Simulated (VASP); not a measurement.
# In2SbAs (P-4m2) in VASP: single point with PBE

Aim: the single point of In2SbAs with PBE.

Program: VASP 6.6.1. These are calculated values, not measurements. Logs are shortened: lines on timing, memory, paths and dates and some standing lists are left out, and cuts for length are marked.

## 1. The cell of the first run

Symmetry: P-4m2, No. 115, tetragonal system. Conventional cell: a = 4.482 Å, b = 4.482 Å, c = 6.333 Å, α = 90.00°, β = 90.00°, γ = 90.00°. As (site symmetry -4m2) has 4 In at 2.68 Å within 3.5 Å. Within 3.5 Å of In (site symmetry 2mm) lie 2 As at 2.68 Å and 2 Sb at 2.81 Å. Sb (site symmetry -4m2) has 4 In at 2.81 Å within 3.7 Å.

## 2. Single point, PBE

Contents of INCAR:

```
  PREC = Accurate
  ENCUT = 500
  EDIFF = 1E-6
  ISMEAR = 1
  SIGMA = 0.5
  LREAL = False
  LASPH = True
  NELM = 120
  ALGO = Normal
  ISIF = 2
  LWAVE = False
  LCHARG = True
  GGA = PE
  LELF = True
  LVHAR = True
  NBANDS = 26
  GGA_COMPAT = False
```

Contents of KPOINTS:

```
Automatic mesh
0
Gamma
  4 4 4
```

Contents of POSCAR:

```
In2SbAs
1.0
    4.4824182406      0.0000000000      0.0000000000
    0.0000000000      4.4824182406      0.0000000000
    0.0000000000      0.0000000000      6.3331213927
As In Sb
1 2 1
Direct
    0.0000000000      0.0000000000      0.0000000000
    0.0000000000      0.5000000000      0.7668656609
    0.5000000000      0.0000000000      0.2331343391
    0.5000000000      0.5000000000      0.5000000000
```

Potentials or basis: VASP PAW PBE potentials, release 64 (As, In_d, Sb).

Launch:

```sh
$ cat potpaw_PBE.64/As/POTCAR potpaw_PBE.64/In_d/POTCAR potpaw_PBE.64/Sb/POTCAR > POTCAR
$ mpirun -np 1 vasp_std > vasp.out
```

OUTCAR:

```text
PREC = Accurate
   ENCUT = 500
   EDIFF = 1E-6
   ISMEAR = 1
   LREAL = False
   LASPH = True
   NELM = 120
   ISIF = 2
   GGA = PE

 ion  position               nearest neighbor table
   1  0.000  0.000  0.000-   2 2.68   3 2.68   2 2.68   3 2.68
   2  0.000  0.500  0.767-   1 2.68   1 2.68   4 2.81   4 2.81
   3  0.500  0.000  0.233-   1 2.68   1 2.68   4 2.81   4 2.81
   4  0.500  0.500  0.500-   2 2.81   3 2.81   3 2.81   2 2.81

  LATTYP: Found a simple tetragonal cell.
 ALAT       =     4.4824182406
 C/A-ratio  =     1.4128805151

  Lattice vectors:

 A1 = (   4.4824182406,   0.0000000000,   0.0000000000)
 A2 = (   0.0000000000,   4.4824182406,   0.0000000000)
 A3 = (   0.0000000000,   0.0000000000,   6.3331213927)

Analysis of symmetry for initial positions (statically):
=====================================================================
 Subroutine PRICEL returns:
 Original cell was already a primitive cell.

 Routine SETGRP: Setting up the symmetry group for a
 simple tetragonal supercell.

 Subroutine GETGRP returns: Found  8 space group operations
 (whereof  8 operations were pure point group operations)
 out of a pool of 16 trial point group operations.

The static configuration has the point symmetry D_2d.

Analysis of symmetry for dynamics (positions and initial velocities):
=====================================================================
 Subroutine PRICEL returns:
 Original cell was already a primitive cell.

 Routine SETGRP: Setting up the symmetry group for a
 simple tetragonal supercell.

 Subroutine GETGRP returns: Found  8 space group operations
 (whereof  8 operations were pure point group operations)
 out of a pool of 16 trial point group operations.

The dynamic configuration has the point symmetry D_2d.

 Subroutine INISYM returns: Found  8 space group operations
 (whereof  8 operations are pure point group operations),
 and found     1 'primitive' translations

----------------------------------------------------------------------------------------

                                     Primitive cell

  volume of cell :     127.2455

  direct lattice vectors                    reciprocal lattice vectors
     4.482418241  0.000000000  0.000000000     0.223093863  0.000000000  0.000000000
     0.000000000  4.482418241  0.000000000     0.000000000  0.223093863  0.000000000
     0.000000000  0.000000000  6.333121393     0.000000000  0.000000000  0.157900021

  length of vectors
     4.482418241  4.482418241  6.333121393     0.223093863  0.223093863  0.157900021

  position of ions in fractional coordinates (direct lattice)
     0.000000000  0.000000000  0.000000000
     0.000000000  0.500000000  0.766865661
     0.500000000  0.000000000  0.233134339
     0.500000000  0.500000000  0.500000000

  ion indices of the primitive-cell ions
   primitive index   ion index
                 1           1
                 2           2
                 3           3
                 4           4

----------------------------------------------------------------------------------------

 KPOINTS: Automatic mesh

Automatic generation of k-mesh.
 Grid dimensions read from file:
 generate k-points for:    4    4    4

 Generating k-lattice:

  Cartesian coordinates                     Fractional coordinates (reciprocal lattice)
     0.055773466  0.000000000  0.000000000     0.250000000  0.000000000  0.000000000
     0.000000000  0.055773466  0.000000000     0.000000000  0.250000000  0.000000000
     0.000000000  0.000000000  0.039475005     0.000000000  0.000000000  0.250000000

  Length of vectors
     0.055773466  0.055773466  0.039475005

  Shift w.r.t. Gamma in fractional coordinates (k-lattice)
     0.000000000  0.000000000  0.000000000

 Subroutine IBZKPT returns following result:
 ===========================================

 Found     18 irreducible k-points:

 Following reciprocal coordinates:
            Coordinates               Weight
  0.000000  0.000000  0.000000      1.000000
  0.250000  0.000000  0.000000      4.000000
  0.500000  0.000000  0.000000      2.000000
  0.250000  0.250000  0.000000      4.000000
  0.500000  0.250000  0.000000      4.000000
  0.500000  0.500000  0.000000      1.000000
[... 10 lines left out ...]
  0.500000  0.250000  0.500000      4.000000
  0.500000  0.500000  0.500000      1.000000
   k-points           NKPTS =     18   k-points in BZ     NKDIM =     18   number of bands    NBANDS=     26
   number of dos      NEDOS =    301   number of ions     NIONS =      4
   total plane-waves  NPLWV =  62208
   dimension x,y,z NGX =    36 NGY =   36 NGZ =   48
   dimension x,y,z NGXF=    72 NGYF=   72 NGZF=   96
   ions per type =               1   2   1
   NGX,Y,Z   is equivalent  to a cutoff of  13.35, 13.35, 12.60 a.u.
   NGXF,Y,Z  is equivalent  to a cutoff of  26.70, 26.70, 25.20 a.u.
 SYSTEM =  unknown system
   PREC   = accura    normal or accurate (medium, high low for compatibility)
   ISTART =      0    job   : 0-new  1-cont  2-samecut
   ICHARG =      2    charge: 1-file 2-atom 10-const
   ISPIN  =      1    spin polarized calculation?
   LNONCOLLINEAR =      F non collinear calculations
   LSORBIT =      F    spin-orbit coupling
   LASPH  =      T    aspherical Exc in radial PAW
   ENCUT  =  500.0 eV  36.75 Ry    6.06 a.u.   8.17  8.17 11.55*2*pi/ulx,y,z
   NELM   =    120;   NELMIN=  2; NELMDL= -5     # of ELM steps
   EDIFF  = 0.1E-05   stopping-criterion for ELM
   LREAL  =      F    real-space projection
   EDIFFG = 0.1E-04   stopping-criterion for IOM
   NSW    =      0    number of steps for IOM
   IBRION =     -1    ionic relax: 0-MD 1-quasi-New 2-CG
   NFREE  =      0    steps in history (QN), initial steepest desc. (CG)
   ISIF   =      2    stress and relaxation
   ISYM   =      2    0-nonsym 1-usesym 2-fastsym
   POTIM  = 0.5000    time-step for ionic-motion
   TEBEG  =    0.0;   TEEND  =   0.0 temperature during run
   PSTRESS=    0.0 pullay stress
   NELECT =      36.0000    total number of electrons
   NUPDOWN=      -1.0000    fix difference up-down
   EMIN   =  10.00;   EMAX   =-10.00  energy-range for DOS
   EFERMI =   0.00;   METHOD = LEGACY
   ISMEAR =     1;   SIGMA  =   0.50  broadening in eV -4-tet -1-fermi 0-gaus
   EFERMI_NEDOS =   21; number of points for ismear=-14 and -15
   IALGO  =     38    algorithm
   IMIX   =      4    mixing-type and parameters
     AMIX     =   0.40;   BMIX     =  1.00
     AMIX_MAG =   1.60;   BMIX_MAG =  1.00
  volume/ion in A,a.u.               =      31.81       214.67
  Fermi-wavevector in a.u.,A,eV,Ry     =   1.074719  2.030924 15.715005  1.155020
  Thomas-Fermi vector in A             =   2.210555
   LORBIT       =      0    0 simple, 1 ext, 2 COOP (PROOUT), +10 PAW based schemes
   GGA     = PE    functional components
   LHFCALC =     F    Hartree Fock is set to
   AEXX    =    0.0000 exact exchange contribution
   IVDW    =     0    specifies the selected vdW correction
   LEPSILON=     F    determine dielectric tensor
   LRPA    =     F    only Hartree local field effects (RPA)
 non-spin polarized calculation
 Methfessel and Paxton  Order N= 1 SIGMA  =   0.50
  energy-cutoff  :      500.00
  volume of cell :      127.25
 maximum number of plane-waves:      3256
 NGX is ok and might be reduce to    36
   NGX = 17   NGY = 17   NGZ = 23

 number of electron      36.0000011 magnetization

 Free energy of the ion-electron system (eV)
  ---------------------------------------------------
  ext. energy  EPLUGINS =         0.00000000
  ---------------------------------------------------
  free energy    TOTEN  =       -14.46108241 eV

  energy without entropy =      -14.48873945  energy(sigma->0) =      -14.47030142

 E-fermi :   4.5668     XC(G=0):  -8.7323

 val. band max:        4.5079082625   @ k =   0.0000   0.0000   0.0000
 cond. band min:       4.5761957263   @ k =   0.0000   0.0000   0.0000
 fundamental gap:      0.0682874638
 Fermi energy:         4.5668031094

 k-point     1 :       0.0000    0.0000    0.0000
  band No.  band energies     occupation
      1     -10.0480      2.00000
      2      -9.9423      2.00000
      3      -9.9423      2.00000
      4      -9.9338      2.00000
      5      -9.8865      2.00000
      6      -9.8865      2.00000
[... 18 lines left out ...]
     25      10.8934     -0.00000
     26      12.8571     -0.00000

 k-point     2 :       0.2500    0.0000    0.0000
  band No.  band energies     occupation
      1     -10.0370      2.00000
      2      -9.9648      2.00000
      3      -9.9345      2.00000
      4      -9.9240      2.00000
      5      -9.8979      2.00000
      6      -9.8945      2.00000
[... 18 lines left out ...]
     25      11.0779     -0.00000
     26      11.2560     -0.00000

 k-point     3 :       0.5000    0.0000    0.0000
  band No.  band energies     occupation
      1     -10.0282      2.00000
      2      -9.9874      2.00000
      3      -9.9201      2.00000
      4      -9.9193      2.00000
      5      -9.9091      2.00000
      6      -9.9020      2.00000
[... 18 lines left out ...]
     25       9.7070     -0.00000
     26       9.8498     -0.00000

 k-point     4 :       0.2500    0.2500    0.0000
  band No.  band energies     occupation
      1     -10.0396      2.00000
      2      -9.9921      2.00000
      3      -9.9186      2.00000
      4      -9.9101      2.00000
      5      -9.9052      2.00000
      6      -9.8866      2.00000
[... 18 lines left out ...]
     25      10.2169     -0.00000
     26      10.3353     -0.00000
[... 322 lines left out ...]
      1     -10.0291      2.00000
      2      -9.9855      2.00000
      3      -9.9281      2.00000
      4      -9.9119      2.00000
      5      -9.9101      2.00000
      6      -9.8991      2.00000
[... 18 lines left out ...]
     25       9.6312     -0.00000
     26       9.7880     -0.00000

 k-point    17 :       0.5000    0.2500    0.5000
  band No.  band energies     occupation
      1     -10.0419      2.00000
      2      -9.9974      2.00000
      3      -9.9282      2.00000
      4      -9.9037      2.00000
      5      -9.9031      2.00000
      6      -9.8937      2.00000
[... 18 lines left out ...]
     25      10.8953     -0.00000
     26      11.0233     -0.00000

 k-point    18 :       0.5000    0.5000    0.5000
  band No.  band energies     occupation
      1     -10.0571      2.00000
      2     -10.0078      2.00000
      3      -9.9273      2.00000
      4      -9.8879      2.00000
      5      -9.8879      2.00000
      6      -9.8876      2.00000
[... 18 lines left out ...]
     25      10.0454     -0.00000
     26      10.0454     -0.00000

------------------------ aborting loop because EDIFF is reached ----------------------------------------

  FORCE on cell =-STRESS in cart. coord.  units (eV):
  Direction    XX          YY          ZZ          XY          YZ          ZX
  --------------------------------------------------------------------------------------
  -------------------------------------------------------------------------------------
  Total        1.5405478      1.5405478      1.1524402      0.0000000      0.0000000      0.0000000
  in kB       19.3973852     19.3973852     14.5106349      0.0000000      0.0000000      0.0000000
  external PRESSURE =      17.7684684 kB  Pullay stress =       0.0000000 kB

 VOLUME and BASIS-vectors are now :
 -----------------------------------------------------------------------------
  energy-cutoff  :      500.00
  volume of cell :      127.25
      direct lattice vectors                 reciprocal lattice vectors
     4.482418241  0.000000000  0.000000000     0.223093863  0.000000000  0.000000000
     0.000000000  4.482418241  0.000000000     0.000000000  0.223093863  0.000000000
     0.000000000  0.000000000  6.333121393     0.000000000  0.000000000  0.157900021

 POSITION                                       TOTAL-FORCE (eV/Angst)
 -----------------------------------------------------------------------------------
      0.00000      0.00000      0.00000        -0.000000      0.000000      0.000000
      0.00000      2.24121      4.85665        -0.000000     -0.000000     -0.003742
      2.24121      0.00000      1.47647         0.000000     -0.000000      0.003742
      2.24121      2.24121      3.16656        -0.000000      0.000000      0.000000
 -----------------------------------------------------------------------------------
    total drift:                                0.000000     -0.000000      0.000000

  FREE ENERGIE OF THE ION-ELECTRON SYSTEM (eV)
  ---------------------------------------------------
  free  energy   TOTEN  =       -14.4610824057 eV

  energy  without entropy=      -14.4887394535  energy(sigma->0) =      -14.47030142
```

Wall time 92 s (1 thread of Intel Xeon 8481C, shared host); peak memory 0.26 GiB.

What came out:

```
Free energy            : -14.4611 eV
Pressure               : 1.8 GPa
Largest force          : 0.004 eV/Å
Band gap on the k mesh : zero (filled and empty bands touch)
```

Forces in eV/Å, atoms in the order of the input:
```
As   0.000  0.000  0.000
In   0.000  0.000 -0.004
In   0.000  0.000  0.004
Sb   0.000  0.000  0.000
```

Levels at points of the mesh, in eV from the Fermi level:
| k point | band 14 | band 15 | band 16 | band 17 | band 18 | band 19 | band 20 | band 21 | band 22 | band 23 |
| --- | --- | --- | --- | --- | --- | --- | --- | --- | --- | --- |
| (0.00, 0.00, 0.00) | -2.29 | -2.29 | -0.57 | -0.06 | 0.01 | 0.01 | 1.57 | 1.59 | 3.35 | 3.35 |
| (0.50, 0.00, 0.00) | -4.88 | -2.75 | -2.64 | -1.42 | -0.68 | 1.76 | 2.56 | 4.26 | 4.34 | 4.78 |
| (0.50, 0.50, 0.00) | -5.80 | -2.35 | -2.22 | -2.22 | -2.09 | 1.30 | 1.56 | 1.62 | 1.62 | 7.76 |
| (0.00, 0.00, 0.50) | -3.45 | -1.76 | -1.76 | -1.05 | -1.05 | 1.63 | 1.83 | 2.38 | 2.89 | 5.37 |
| (0.50, 0.00, 0.50) | -5.49 | -1.38 | -1.01 | -0.99 | -0.61 | 0.24 | 0.98 | 4.02 | 4.04 | 4.24 |
| (0.50, 0.50, 0.50) | -5.68 | -2.81 | -2.81 | -2.72 | -2.70 | 3.59 | 3.59 | 3.92 | 4.23 | 4.35 |

Caveat: semilocal functionals underestimate gaps, and a narrow one can read as zero; spin-orbit coupling is left out, which moves the levels of the heavy elements.

The gap in the log of VASP goes by the Fermi energy; the results here count the filled bands.